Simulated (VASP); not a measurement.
A run of VASP 6.6.1:

INCAR

```
SYSTEM = Ti3C2
PREC = Accurate
ENCUT = 520
EDIFF = 1E-6
ISMEAR = 0
SIGMA = 0.1
LREAL = .FALSE.
LASPH = .TRUE.
NELM = 80
ALGO = Normal
ISIF = 2
LWAVE = .FALSE.
LCHARG = .TRUE.
GGA = PS
LELF = .TRUE.
LVHAR = .TRUE.
NBANDS = 55
```

Contents of KPOINTS:

```
regular mesh
0
G
  12 12 4
  0 0 0
```

POSCAR

```
Ti3C2
1.0
    3.0420899207      0.0000000000      0.0000000000
   -1.5210449603      2.6345271519      0.0000000000
    0.0000000000      0.0000000000     14.9846493960
Ti C
6 4
Direct
    0.3333333333      0.6666666667      0.8437914613
    0.6666666667      0.3333333333      0.3437914613
    0.6666666667      0.3333333333      0.1562085387
    0.3333333333      0.6666666667      0.6562085387
    0.0000000000      0.0000000000      0.0000000000
    0.0000000000      0.0000000000      0.5000000000
    0.6666666667      0.3333333333      0.9143810529
    0.3333333333      0.6666666667      0.4143810529
    0.6666666667      0.3333333333      0.5856189471
    0.3333333333      0.6666666667      0.0856189471
```

Potentials or basis: VASP PAW PBE potentials, release 64 (Ti_sv, C).

Launch:

```bash
$ cat potpaw_PBE.64/Ti_sv/POTCAR potpaw_PBE.64/C/POTCAR > POTCAR
$ mpirun -np 1 vasp_std > vasp.out
```

Hardware: 1 thread of Intel Xeon 8481C, on a shared host.

Problem. Estimate the wall time of this run.

Solution. It took 8.1 min on 1 thread of Intel Xeon 8481C, on a shared host, peak memory 0.42 GiB. Counts: scf iterations 16, k points 57.
